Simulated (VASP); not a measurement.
A run of VASP 6.6.1:

The input INCAR:

```
  PREC = Accurate
  ENCUT = 520
  EDIFF = 1E-6
  ISMEAR = 0
  SIGMA = 0.05
  LREAL = False
  LASPH = True
  NELM = 150
  ALGO = Normal
  ISIF = 2
  LWAVE = False
  LCHARG = False
  ISPIN = 2
  MAGMOM = 0 0 0 0 2
  LORBIT = 11
  LDIPOL = True
  IDIPOL = 3
  DIPOL = 0.5 0.5 0.345
  GGA = PE
  NBANDS = 32
```

Contents of KPOINTS:

```
regular mesh
0
Gamma
  7 7 1
```

POSCAR

```
Ga2As2C
1.0
    4.0629609260      0.0000000000      0.0000000000
    0.0000000000      4.0629609260      0.0000000000
    0.0000000000      0.0000000000     21.3904986572
As Ga C
2 2 1
Direct
    0.0000000000      0.5000000000      0.1869989131
    0.5000000000      0.0000000000      0.3264810857
    0.5000000000      0.5000000000      0.2541536641
    0.0000000000      0.0000000000      0.3922535324
    0.5000000000      0.0000000000      0.5666300188
```

Potentials or basis: VASP PAW PBE potentials, release 64 (As, Ga_d, C).

The run is started by

```console
$ cat potpaw_PBE.64/As/POTCAR potpaw_PBE.64/Ga_d/POTCAR potpaw_PBE.64/C/POTCAR > POTCAR
$ mpirun -np 1 vasp_std > vasp.out
```

Hardware: 1 thread of Intel(R) Xeon(R) 6975P-C (Granite Rapids), with other jobs on the host.

Question: How long does it take, and how much memory?

Answer: It took 5.7 min on 1 thread of Intel(R) Xeon(R) 6975P-C (Granite Rapids), on a shared host, peak memory 0.67 GiB. Counts: scf iterations 33, k points 16.
